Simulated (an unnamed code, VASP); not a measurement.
**One calculation of Ti3AlN4, two programs**

INCAR

```
PREC = Accurate
ENCUT = 520
EDIFF = 1E-6
ISMEAR = 0
SIGMA = 0.1
LREAL = False
LASPH = True
NELM = 150
ALGO = Normal
ISIF = 2
LWAVE = False
LCHARG = False
ISPIN = 2
MAGMOM = 1 1 -1 0 0 0 0 0
LORBIT = 11
LMAXMIX = 4
GGA = PE
NBANDS = 44
```

KPOINTS

```
Automatic mesh
0
Gamma
  6 6 6
```

Contents of POSCAR:

```
Ti3AlN4
1.0
   -2.3173354700      2.3173354700      4.6346709300
    2.3173354700     -2.3173354700      4.6346709300
    2.3173354700      2.3173354700     -4.6346709300
Ti Al N
3 1 4
Direct
    0.7500000000      0.2500000000      0.5000000000
    0.2500000000      0.7500000000      0.5000000000
    0.5000000000      0.5000000000      0.0000000000
    0.0000000000      0.0000000000      0.0000000000
    0.5000000000      0.0000000000      0.5000000000
    0.0000000000      0.5000000000      0.5000000000
    0.2500000000      0.2500000000      0.0000000000
    0.7500000000      0.7500000000      0.0000000000
```

Input for the unnamed code:

```yaml
crystal:
  lattice:
    - [-2.31733547, 2.31733547, 4.63467093]
    - [2.31733547, -2.31733547, 4.63467093]
    - [2.31733547, 2.31733547, -4.63467093]
  atoms:
    - { symbol: Ti, position: [0.75, 0.25, 0.5], spin: 1.0 }
    - { symbol: Ti, position: [0.25, 0.75, 0.5], spin: 1.0 }
    - { symbol: Ti, position: [0.5, 0.5, 0.0], spin: -1.0 }
    - { symbol: Al, position: [0.0, 0.0, 0.0] }
    - { symbol: "N", position: [0.5, 0.0, 0.5] }
    - { symbol: "N", position: [0.0, 0.5, 0.5] }
    - { symbol: "N", position: [0.25, 0.25, 0.0] }
    - { symbol: "N", position: [0.75, 0.75, 0.0] }
basis:
  ecutwfc: 420
kpoints:
  mp_grid: { grid: [6, 6, 6] }
hamiltonian:
  xc: pbe
scf:
  occupations: { method: gaussian, width: 0.1 }
  lower_state_search: "off"
output:
  forces: true
  stress: true
  eigenvalues: true
  populations: true
magnetization:
  spin_polarized: true
```

Alike in both runs: task single point; functional PBE; k mesh 6 × 6 × 6; occupations gaussian, width 0.1 eV; collinear spin.

```csv
,VASP,unnamed code
version,VASP 6.6.1,unnamed code
potentials or method,"VASP PAW PBE potentials, release 64 (Ti_sv, Al, N)","scalar-relativistic, plane waves, PAW"
plane-wave cutoff (eV),520,420
valence electrons in the cell,59,59
```

The unnamed code gave:

```
gap on the k mesh at the Fermi level (eV)                     : none
rms of the force components (eV/Å)                            : 0.250
net moment per atom (μB)                                      : 0.02
size of the moment on the site where the two differ most (μB) : 0.07
```

Task: Which values does VASP return?

Result: gap on the k mesh at the Fermi level (eV): none; rms of the force components (eV/Å): 0.253; net moment per atom (μB): 0.00; size of the moment on the site where the two differ most (μB): 0.00.

Site moments also hang on the region over which each program counts them. Atom by atom the forces differ by 0.003 eV/Å (rms over components). A gap of «none» marks a metal or a gap that the smearing closes. The functional is the same, so the differences come from potentials, cutoffs and numerics. The unnamed code's warnings: seeded moment not kept.

Time and hardware:

- unnamed code: 74 s of wall time on 1 thread of an Intel Xeon at 2.5 GHz (Skylake/Cascade Lake), started by `dft run input.yaml --threads 1 --pin off --max-ram 2560MiB --backend cpu --events-out ev --progress --plain --runs-dir out`.

Each run was timed once on a host shared with other jobs, which can slow it. A run may also have computed things that aren't shown. The unnamed code was a development build.
